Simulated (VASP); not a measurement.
# In2O3 (R-3c) in VASP: further runs

Runs on In2O3. Level: r2SCAN. Tasks: single point.

Program: VASP 6.6.1. These are calculated values, not measurements. Logs are shortened: lines on timing, memory, paths and dates and some standing lists are left out, and cuts for length are marked.

## 1. The cell of the first run

The structure is trigonal, space group R-3c (No. 167). The conventional cell has a = 5.232 Å, b = 5.232 Å, c = 13.832 Å, α = 90.00°, β = 90.00°, γ = 120.00°. In (site symmetry 3) has 6 O at 2.02 to 2.15 Å within 2.7 Å. O (site symmetry 2) has 4 In at 2.02 to 2.15 Å and 4 O at 2.69 to 2.80 Å within 2.8 Å.

## 2. Single point, r2SCAN (strain -0.050 along x and y, -0.050 along z)

The input, POSCAR:

```
In2O3
1.0
    2.6162397591      1.5104867292      4.6107488901
   -2.6162397591      1.5104867292      4.6107488901
    0.0000000000     -3.0209734584      4.6107488901
In O
4 6
Direct
    0.3570704061      0.3570704061      0.3570704061
    0.1429295939      0.1429295939      0.1429295939
    0.6429295939      0.6429295939      0.6429295939
    0.8570704061      0.8570704061      0.8570704061
    0.5465740402      0.9534259598      0.2500000000
    0.2500000000      0.5465740402      0.9534259598
    0.9534259598      0.2500000000      0.5465740402
    0.4534259598      0.0465740402      0.7500000000
    0.7500000000      0.4534259598      0.0465740402
    0.0465740402      0.7500000000      0.4534259598
```

The input, INCAR.step1:

```
SYSTEM = In2O3
ALGO     = Normal         ! electronic algorithm
EDIFF    = 1E-4           ! SCF threshold, eV
ENCUT    = 520            ! plane-wave cutoff, eV
GGA      = PE             ! functional
ISMEAR   = 0              ! smearing method
LASPH    = .TRUE.         ! aspherical terms in the spheres
LCHARG   = .FALSE.        ! write CHGCAR
LREAL    = .FALSE.        ! projectors in reciprocal space
LWAVE    = .TRUE.         ! write WAVECAR
NBANDS   = 55             ! bands
NELM     = 100            ! most SCF steps
PREC     = Accurate       ! precision mode
SIGMA    = 0.05           ! smearing width, eV
```

The input, INCAR.step2:

```
SYSTEM = In2O3
ALGO     = Normal         ! electronic algorithm
EDIFF    = 1E-6           ! SCF threshold, eV
ENCUT    = 520            ! plane-wave cutoff, eV
ISIF     = 2              ! what is computed and relaxed
ISMEAR   = 0              ! smearing method
ISTART   = 1            
LASPH    = .TRUE.         ! aspherical terms in the spheres
LCHARG   = .TRUE.         ! write CHGCAR
LELF     = .TRUE.         ! ELF
LMIXTAU  = .TRUE.       
LREAL    = .FALSE.        ! projectors in reciprocal space
LVHAR    = .TRUE.       
LWAVE    = .FALSE.        ! write WAVECAR
METAGGA  = R2SCAN         ! meta-GGA
NBANDS   = 55             ! bands
NELM     = 100            ! most SCF steps
PREC     = Accurate       ! precision mode
SIGMA    = 0.05           ! smearing width, eV
```

The input, KPOINTS:

```
k-points
0
G
  6 6 6
  0 0 0
```

Potentials or basis: VASP PAW PBE potentials, release 64 (In_d, O).

Command:

```bash
$ cat potpaw_PBE.64/In_d/POTCAR potpaw_PBE.64/O/POTCAR > POTCAR
$ cp INCAR.step1 INCAR
$ mpirun -np 1 vasp_std > vasp.out
$ cp INCAR.step2 INCAR
$ mpirun -np 1 vasp_std > vasp.out
```

OUTCAR:

```text
SYSTEM = In2O3
   EDIFF = 1E-6
   ENCUT = 520
   ISIF = 2
   ISMEAR = 0
   ISTART = 1
   LASPH = .TRUE.
   LREAL = .FALSE.
   METAGGA = R2SCAN
   NELM = 100
   PREC = Accurate

 ion  position               nearest neighbor table
   1  0.357  0.357  0.357-  10 2.02   8 2.02   9 2.02   5 2.15   7 2.15   6 2.15   2 2.96   3 3.09
                             3 3.09   3 3.09   2 3.44   2 3.44   2 3.44   4 3.80   4 3.80   4 3.80
   2  0.143  0.143  0.143-   9 2.02   8 2.02  10 2.02   5 2.15   7 2.15   6 2.15   1 2.96   4 3.09
                             4 3.09   4 3.09   1 3.44   1 3.44   1 3.44   3 3.80   3 3.80   3 3.80
   3  0.643  0.643  0.643-   7 2.02   5 2.02   6 2.02   8 2.15   9 2.15  10 2.15   4 2.96   1 3.09
                             1 3.09   1 3.09   4 3.44   4 3.44   4 3.44   2 3.80   2 3.80   2 3.80
   4  0.857  0.857  0.857-   6 2.02   5 2.02   7 2.02   8 2.15   9 2.15  10 2.15   3 2.96   2 3.09
                             2 3.09   2 3.09   3 3.44   3 3.44   3 3.44   1 3.80   1 3.80   1 3.80
   5  0.547  0.953  0.250-   3 2.02   4 2.02   1 2.15   2 2.15
   6  0.250  0.547  0.953-   4 2.02   3 2.02   1 2.15   2 2.15
   7  0.953  0.250  0.547-   3 2.02   4 2.02   1 2.15   2 2.15
   8  0.453  0.047  0.750-   1 2.02   2 2.02   3 2.15   4 2.15
   9  0.750  0.453  0.047-   2 2.02   1 2.02   3 2.15   4 2.15
  10  0.047  0.750  0.453-   1 2.02   2 2.02   3 2.15   4 2.15

  LATTYP: Found a trigonal (rhomboedric) cell.
 ALAT       =     5.5122850039
 COS(alpha) =     0.5494720382

  Lattice vectors:

 A1 = (   2.6162397591,   1.5104867292,   4.6107488901)
 A2 = (  -2.6162397591,   1.5104867292,   4.6107488901)
 A3 = (   0.0000000000,  -3.0209734584,   4.6107488901)

Analysis of symmetry for initial positions (statically):
=====================================================================
 Subroutine PRICEL returns:
 Original cell was already a primitive cell.

 Routine SETGRP: Setting up the symmetry group for a
 trigonal (rhombohedral) supercell.

 Subroutine GETGRP returns: Found 12 space group operations
 (whereof  6 operations were pure point group operations)
 out of a pool of 12 trial point group operations.

The static configuration has the point symmetry S_6 .
 The point group associated with its full space group is D_3d.

Analysis of symmetry for dynamics (positions and initial velocities):
=====================================================================
 Subroutine PRICEL returns:
 Original cell was already a primitive cell.

 Routine SETGRP: Setting up the symmetry group for a
 trigonal (rhombohedral) supercell.

 Subroutine GETGRP returns: Found 12 space group operations
 (whereof  6 operations were pure point group operations)
 out of a pool of 12 trial point group operations.

The dynamic configuration has the point symmetry S_6 .
 The point group associated with its full space group is D_3d.

 Subroutine INISYM returns: Found 12 space group operations
 (whereof  6 operations are pure point group operations),
 and found     1 'primitive' translations

----------------------------------------------------------------------------------------

                                     Primitive cell

  volume of cell :     109.3244

  direct lattice vectors                    reciprocal lattice vectors
     2.616239759  1.510486729  4.610748890     0.191113983  0.110339709  0.072294836
    -2.616239759  1.510486729  4.610748890    -0.191113983  0.110339709  0.072294836
     0.000000000 -3.020973458  4.610748890     0.000000000 -0.220679419  0.072294836

  length of vectors
     5.512285004  5.512285004  5.512285004     0.232219614  0.232219614  0.232219614

  position of ions in fractional coordinates (direct lattice)
     0.357070406  0.357070406  0.357070406
     0.142929594  0.142929594  0.142929594
     0.642929594  0.642929594  0.642929594
     0.857070406  0.857070406  0.857070406
     0.546574040  0.953425960  0.250000000
     0.250000000  0.546574040  0.953425960
     0.953425960  0.250000000  0.546574040
     0.453425960  0.046574040  0.750000000
     0.750000000  0.453425960  0.046574040
     0.046574040  0.750000000  0.453425960

  ion indices of the primitive-cell ions
   primitive index   ion index
                 1           1
                 2           2
                 3           3
                 4           4
                 5           5
                 6           6
                 7           7
                 8           8
                 9           9
                10          10

----------------------------------------------------------------------------------------

 KPOINTS: k-points

Automatic generation of k-mesh.
 Grid dimensions read from file:
 generate k-points for:    6    6    6

 Generating k-lattice:

  Cartesian coordinates                     Fractional coordinates (reciprocal lattice)
     0.031852330  0.018389952  0.012049139     0.166666667  0.000000000 -0.000000000
    -0.031852330  0.018389952  0.012049139     0.000000000  0.166666667 -0.000000000
     0.000000000 -0.036779903  0.012049139    -0.000000000 -0.000000000  0.166666667

  Length of vectors
     0.038703269  0.038703269  0.038703269

  Shift w.r.t. Gamma in fractional coordinates (k-lattice)
     0.000000000  0.000000000  0.000000000

 Subroutine IBZKPT returns following result:
 ===========================================

 Found     32 irreducible k-points:

 Following reciprocal coordinates:
            Coordinates               Weight
  0.000000  0.000000  0.000000      1.000000
  0.166667 -0.000000  0.000000      6.000000
  0.333333 -0.000000  0.000000      6.000000
  0.500000 -0.000000  0.000000      3.000000
  0.166667  0.166667  0.000000      6.000000
  0.333333  0.166667 -0.000000     12.000000
[... 16 lines left out ...]
  0.500000  0.500000  0.166667      6.000000
 -0.333333  0.500000  0.166667     12.000000
 [... further k-points ...]
   k-points           NKPTS =     32   k-points in BZ     NKDIM =     32   number of bands    NBANDS=     55
   number of dos      NEDOS =    301   number of ions     NIONS =     10
   total plane-waves  NPLWV =  74088
   dimension x,y,z NGX =    42 NGY =   42 NGZ =   42
   dimension x,y,z NGXF=    84 NGYF=   84 NGZF=   84
   ions per type =               4   6
   NGX,Y,Z   is equivalent  to a cutoff of  12.67, 12.67, 12.67 a.u.
   NGXF,Y,Z  is equivalent  to a cutoff of  25.33, 25.33, 25.33 a.u.
 SYSTEM =  In2O3
   PREC   = accura    normal or accurate (medium, high low for compatibility)
   ISTART =      1    job   : 0-new  1-cont  2-samecut
   ICHARG =      0    charge: 1-file 2-atom 10-const
   ISPIN  =      1    spin polarized calculation?
   LNONCOLLINEAR =      F non collinear calculations
   LSORBIT =      F    spin-orbit coupling
   LASPH  =      T    aspherical Exc in radial PAW
   ENCUT  =  520.0 eV  38.22 Ry    6.18 a.u.  10.25 10.25 10.25*2*pi/ulx,y,z
   NELM   =    100;   NELMIN=  2; NELMDL=  0     # of ELM steps
   EDIFF  = 0.1E-05   stopping-criterion for ELM
   LREAL  =      F    real-space projection
   EDIFFG = 0.1E-04   stopping-criterion for IOM
   NSW    =      0    number of steps for IOM
   IBRION =     -1    ionic relax: 0-MD 1-quasi-New 2-CG
   NFREE  =      0    steps in history (QN), initial steepest desc. (CG)
   ISIF   =      2    stress and relaxation
   ISYM   =      2    0-nonsym 1-usesym 2-fastsym
   POTIM  = 0.5000    time-step for ionic-motion
   TEBEG  =    0.0;   TEEND  =   0.0 temperature during run
   PSTRESS=    0.0 pullay stress
   NELECT =      88.0000    total number of electrons
   NUPDOWN=      -1.0000    fix difference up-down
   EMIN   =  10.00;   EMAX   =-10.00  energy-range for DOS
   EFERMI =   0.00;   METHOD = LEGACY
   ISMEAR =     0;   SIGMA  =   0.05  broadening in eV -4-tet -1-fermi 0-gaus
   EFERMI_NEDOS =   21; number of points for ismear=-14 and -15
   IALGO  =     38    algorithm
   IMIX   =      4    mixing-type and parameters
     AMIX     =   0.40;   BMIX     =  1.00
     AMIX_MAG =   1.60;   BMIX_MAG =  1.00
  volume/ion in A,a.u.               =      10.93        73.78
  Fermi-wavevector in a.u.,A,eV,Ry     =   1.522872  2.877810 31.553793  2.319138
  Thomas-Fermi vector in A             =   2.631392
   LORBIT       =      0    0 simple, 1 ext, 2 COOP (PROOUT), +10 PAW based schemes
   METAGGA = R2SCAN    functional components
   LHFCALC =     F    Hartree Fock is set to
   AEXX    =    0.0000 exact exchange contribution
   IVDW    =     0    specifies the selected vdW correction
   LEPSILON=     F    determine dielectric tensor
   LRPA    =     F    only Hartree local field effects (RPA)
 non-spin polarized calculation
 Gauss-broadening in eV      SIGMA  =   0.05
  energy-cutoff  :      520.00
  volume of cell :      109.32
 maximum number of plane-waves:      2975
 NGX is ok and might be reduce to    42

 number of electron      88.0000003 magnetization

 Free energy of the ion-electron system (eV)
  ---------------------------------------------------
  ext. energy  EPLUGINS =         0.00000000
  ---------------------------------------------------
  free energy    TOTEN  =      -142.31455825 eV

  energy without entropy =     -142.31455825  energy(sigma->0) =     -142.31455825

 E-fermi :   7.4747     XC(G=0): -12.7942

 val. band max:        7.2407712250   @ k =   0.0000   0.0000   0.0000
 cond. band min:      10.0748725364   @ k =   0.0000   0.0000   0.0000
 fundamental gap:      2.8341013114
 Fermi energy:         7.4746676564

 k-point     1 :       0.0000    0.0000    0.0000
  band No.  band energies     occupation
      1     -12.5402      2.00000
      2     -11.3749      2.00000
      3     -11.3749      2.00000
      4     -11.0857      2.00000
      5     -11.0857      2.00000
      6     -10.9881      2.00000
[... 47 lines left out ...]
     54      19.0616      0.00000
     55      19.7706      0.00000

 k-point     2 :       0.1667   -0.0000    0.0000
  band No.  band energies     occupation
      1     -12.4415      2.00000
      2     -11.3638      2.00000
      3     -11.3557      2.00000
      4     -11.1812      2.00000
      5     -11.1086      2.00000
      6     -11.0181      2.00000
[... 47 lines left out ...]
     54      19.5929      0.00000
     55      19.8061      0.00000

 k-point     3 :       0.3333   -0.0000    0.0000
  band No.  band energies     occupation
      1     -12.1722      2.00000
      2     -11.4485      2.00000
      3     -11.3181      2.00000
      4     -11.2992      2.00000
      5     -11.1693      2.00000
      6     -11.1003      2.00000
[... 1152 lines left out ...]
 k-point    23 :       0.5000    0.5000    0.1667
  band No.  band energies     occupation
      1     -11.9655      2.00000
      2     -11.6156      2.00000
      3     -11.3779      2.00000
      4     -11.2560      2.00000
      5     -11.2302      2.00000
      6     -11.0232      2.00000
[... 47 lines left out ...]
     54      19.6686      0.00000
     55      20.3761      0.00000

 k-point    24 :      -0.3333    0.5000    0.1667
  band No.  band energies     occupation
      1     -11.8674      2.00000
      2     -11.6743      2.00000
      3     -11.3952      2.00000
      4     -11.3080      2.00000
      5     -11.1708      2.00000
      6     -11.0409      2.00000
[... 47 lines left out ...]
     54      19.4311      0.00000
     55      20.2785      0.00000

 [... further k-points ...]
[... 5 lines left out ...]
  --------------------------------------------------------------------------------------
  -------------------------------------------------------------------------------------
  Total       29.7119677     29.7119677     25.6663511     -0.0000000     -0.0000000      0.0000000
  in kB      435.4364905    435.4364905    376.1469440     -0.0000000     -0.0000000      0.0000000
  external PRESSURE =     415.6733083 kB  Pullay stress =       0.0000000 kB

 VOLUME and BASIS-vectors are now :
 -----------------------------------------------------------------------------
  energy-cutoff  :      520.00
  volume of cell :      109.32
      direct lattice vectors                 reciprocal lattice vectors
     2.616239759  1.510486729  4.610748890     0.191113983  0.110339709  0.072294836
    -2.616239759  1.510486729  4.610748890    -0.191113983  0.110339709  0.072294836
     0.000000000 -3.020973458  4.610748890     0.000000000 -0.220679419  0.072294836

 POSITION                                       TOTAL-FORCE (eV/Angst)
 -----------------------------------------------------------------------------------
      0.00000      0.00000      4.93909         0.000000      0.000000      0.463785
      0.00000      0.00000      1.97704         0.000000      0.000000     -0.463785
      0.00000      0.00000      8.89316         0.000000     -0.000000     -0.463785
      0.00000      0.00000     11.85521         0.000000      0.000000      0.463785
     -1.06442      1.51049      8.06881        -0.004854      0.000000     -0.000000
     -0.77591     -1.67706      8.06881         0.002427     -0.004203     -0.000000
      1.84033      0.16657      8.06881         0.002427      0.004203     -0.000000
      1.06442     -1.51049      5.76344         0.004854      0.000000     -0.000000
      0.77591      1.67706      5.76344        -0.002427      0.004203     -0.000000
     -1.84033     -0.16657      5.76344        -0.002427     -0.004203     -0.000000
 -----------------------------------------------------------------------------------
    total drift:                                0.000000      0.000000     -0.000000

  FREE ENERGIE OF THE ION-ELECTRON SYSTEM (eV)
  ---------------------------------------------------
  free  energy   TOTEN  =      -142.3145582522 eV

  energy  without entropy=     -142.3145582522  energy(sigma->0) =     -142.31455825
```

Run time: 19 min. Hardware: 1 thread of Intel Xeon 8259CL, shared host; peak memory 0.37 GiB.

What came out:

```
Free energy            : -142.3146 eV
Pressure               : 41.6 GPa
Largest force          : 0.464 eV/Å
Band gap on the k mesh : 2.83 eV
```

Forces in eV/Å, atoms in the order of the input:
```
In   0.000  0.000  0.464
In   0.000  0.000 -0.464
In   0.000  0.000 -0.464
In   0.000  0.000  0.464
O   -0.005  0.000  0.000
O    0.002 -0.004  0.000
O    0.002  0.004  0.000
O    0.005  0.000  0.000
O   -0.002  0.004  0.000
O   -0.002 -0.004  0.000
```

Caveat: the cell differs from its parent crystal (strain -0.050 along x and y, -0.050 along z); the stress differs along the axes, from 38 to 44 GPa; the PAW data sets were made with another functional, which shifts forces and pressure a little; spin-orbit coupling is left out, which moves the levels of the heavy elements.

## 3. Single point, r2SCAN (strain -0.050 along x and y, -0.025 along z)

POSCAR, as its differences from that of step 2:

```diff
@@ -2,5 +2,5 @@
 1.0
-    2.6162397591      1.5104867292      4.6107488901
-   -2.6162397591      1.5104867292      4.6107488901
-    0.0000000000     -3.0209734584      4.6107488901
+    2.6162397591      1.5104867292      4.7320843872
+   -2.6162397591      1.5104867292      4.7320843872
+    0.0000000000     -3.0209734584      4.7320843872
 In O
```

The input, INCAR.step1:

```
SYSTEM = In2O3
  PREC = Accurate
  ENCUT = 520
  ISMEAR = 0
  SIGMA = 0.05
  LREAL = .False.
  LASPH = .True.
  NELM = 80
  NBANDS = 55
  GGA = PE
  ALGO = Normal
  EDIFF = 1E-4
  LWAVE = .True.
  LCHARG = .False.
```

The input, INCAR.step2:

```
SYSTEM = In2O3
  PREC = Accurate
  ENCUT = 520
  EDIFF = 1E-7
  ISMEAR = 0
  SIGMA = 0.05
  LREAL = .False.
  LASPH = .True.
  NELM = 80
  ALGO = Normal
  ISIF = 2
  LWAVE = .False.
  LCHARG = .True.
  METAGGA = R2SCAN
  LMIXTAU = .True.
  LELF = .True.
  LVHAR = .True.
  NBANDS = 55
  ISTART = 1
```

The input, KPOINTS:

```
Automatic mesh
0
Gamma
  6 6 6
  0 0 0
```

Potentials or basis: VASP PAW PBE potentials, release 64 (In_d, O).

Command:

```bash
$ cat potpaw_PBE.64/In_d/POTCAR potpaw_PBE.64/O/POTCAR > POTCAR
$ cp INCAR.step1 INCAR
$ mpirun -np 1 vasp_std > vasp.out
$ cp INCAR.step2 INCAR
$ mpirun -np 1 vasp_std > vasp.out
```

Run time: 21 min. Hardware: 1 thread of Intel Xeon 8259CL, shared host; peak memory 0.37 GiB.

The run converged. Its results:

```
Free energy            : -142.8949 eV
Pressure               : 33.5 GPa
Largest force          : 0.125 eV/Å
Band gap on the k mesh : 2.63 eV
```

Forces on the atoms (eV/Å):
```
In   0.000  0.000 -0.011
In   0.000  0.000  0.011
In   0.000  0.000  0.011
In   0.000  0.000 -0.011
O   -0.125  0.000  0.000
O    0.062 -0.108  0.000
O    0.062  0.108  0.000
O    0.125  0.000  0.000
O   -0.062  0.108  0.000
O   -0.062 -0.108  0.000
```

Stress tensor (GPa, compression positive):
```
36.98  0.00  0.00
 0.00 36.98  0.00
 0.00  0.00 26.63
```

Levels at points of the mesh, in eV from the valence-band top:
```tsv
k point	band 41	band 42	band 43	band 44	band 45	band 46	band 47	band 48
(0.00, 0.00, 0.00)	-0.50	-0.50	0.00	0.00	2.63	6.77	8.11	8.97
(0.50, 0.00, 0.00)	-0.92	-0.92	-0.23	-0.23	6.43	6.43	7.46	7.46
(0.50, 0.50, 0.00)	-0.76	-0.46	-0.19	-0.16	6.80	7.03	8.12	8.30
(0.50, 0.50, 0.50)	-0.29	-0.29	-0.29	-0.29	5.76	5.76	9.23	9.23
```

Caveat: the cell differs from its parent crystal (strain -0.050 along x and y, -0.025 along z); the stress differs along the axes, from 27 to 37 GPa; the PAW data sets were made with another functional, which shifts forces and pressure a little; spin-orbit coupling is left out, which moves the levels of the heavy elements.

[end of part 1 of 2]
